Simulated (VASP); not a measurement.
The system is B.

```
B
1.0
    14.00000    0.00000    0.00000
     0.00000   14.40000    0.00000
     0.00000    0.00000   14.80000
B
1
Direct
  0.50000 0.50000 0.50000
```

Base run:

* Program: VASP 6.6.1
* Functional: HSE06
* Potentials or basis: VASP PAW PBE potentials, release 64 (B)
* Cutoff: 520 eV
* k mesh: 1 × 1 × 1
* Occupations: fermi-dirac, width 0.01 eV
* Spin: collinear spin
* Starting moments: [1.0] μB

Its results: band gap on the k mesh 2.13 eV; pressure 0.0 GPa; net moment 1.00 μB per cell; site moments B +0.42 μB.

Q: The run is repeated on the same cell with these changes: functional from HSE06 to PBE0. What comes out?

A: Band gap on the k mesh 2.93 eV; pressure 0.0 GPa; net moment 1.00 μB per cell; site moments B +0.42 μB.

Caveats: the PAW data sets were made with another functional, which shifts forces and pressure a little.

A k mesh can miss the band edges.

Wall time of the runs: PBE0 single point, 23 min; HSE06 single point, 46 min. They ran on one MPI rank of AMD EPYC 7R43 (Zen 3). Launch command: `mpirun -np 1 vasp_gam > vasp.out`. This isn't a like-for-like benchmark. The hosts were shared with other jobs.
